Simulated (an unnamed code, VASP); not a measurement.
## InH2F3 in VASP and in the unnamed code

```
In H F
1.0
     4.71534    0.00000    0.00000
    -2.35767    4.08360    0.00000
     0.00000    0.00000    3.94892
In H F
1 2 3
Direct
  0.00000 0.00000 0.50000
  0.66667 0.33333 0.00072
  0.33333 0.66667 0.99928
  0.50000 0.00000 0.00000
  0.50000 0.50000 0.00000
  0.00000 0.50000 0.00000
```

Change from the starting cell: species swapped into the CsCu3S2 type (P-3m1, No. 164).

Alike in both runs: functional PBE; k mesh 3 × 3 × 2; occupations gaussian, width 0.15 eV; no spin polarisation.

The unnamed code relaxed the structure, and its values are those at the end. VASP's run is a single point on that final structure, the one shown.

```csv
,VASP,unnamed code
version,VASP 6.6.1,unnamed code
potentials or method,"VASP PAW PBE potentials, release 64 (In_d, H, F), cutoff 600 eV","scalar-relativistic, plane waves, PAW"
valence electrons in the cell,36,36
```

|  | VASP | unnamed code | unnamed code less VASP |
| --- | --- | --- | --- |
| gap on the k mesh at the Fermi level (eV) | 3.29 | 3.30 | +0.007 |
| least direct gap on the mesh (eV) | 3.29 | 3.30 | +0.007 |
| pressure (GPa) | 0.1 | 0.5 | +0.32 |
| rms of the force components (eV/Å) | 0.006 | 0.006 | 0.0000 |

The k mesh is coarse, so the values compare programs but aren't converged.

Run times:

- unnamed code: 27 s of wall time on 1 thread of an Arm Neoverse N1, started by `dft run input.yaml --threads 1 --pin off --max-ram 2560MiB --backend cpu --events-out ev --progress --plain --runs-dir out`.

Each run was timed once on a host shared with other jobs, which can slow it. The unnamed code's time covers its whole relaxation, of 12 steps. The unnamed code was a development build.
